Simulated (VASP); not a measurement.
A run of VASP 6.6.1 is set up as follows.

INCAR

```
  ALGO = Normal
  EDIFF = 1E-6
  ENCUT = 520
  GGA = PS
  ISIF = 2
  ISMEAR = -1
  LASPH = True
  LCHARG = False
  LREAL = False
  LWAVE = False
  NBANDS = 12
  NELM = 80
  PREC = Accurate
  SIGMA = 0.05
```

Contents of KPOINTS:

```
k-points
0
Gamma
  5 4 4
```

POSCAR

```
Sb
1.0
    3.1224020000      0.0000000000      0.0000000000
    0.0000000000      4.3475180000      0.0000000000
   -0.0389150000      0.0000000000      4.4058520000
Sb
2
Direct
    0.0113890000      0.2500000000      0.2411660000
    0.9886110000      0.7500000000      0.7588340000
```

Potentials or basis: VASP PAW PBE potentials, release 64 (Sb).

Command:

```sh
$ cat potpaw_PBE.64/Sb/POTCAR > POTCAR
$ mpirun -np 1 vasp_std > vasp.out
```

Task: Predict the pressure.

Result: -2.0 GPa.

Task: Estimate the largest force.

Result: 0.229 eV/Å.

Stress tensor (GPa, compression positive):
```
-3.40  0.00 -0.07
 0.00 -0.84  0.00
-0.07  0.00 -1.65
```

Caveat: the k points lie up to 0.40 Å⁻¹ apart, too coarse for converged energies and pressures of a metal; the PAW data sets were made with another functional, which shifts forces and pressure a little.

Cost: the PBEsol single point behind this (2 atoms in its input) took 6.5 s of wall time on one MPI rank of Intel Xeon 6975P-C (Granite Rapids). The host was shared with other jobs.
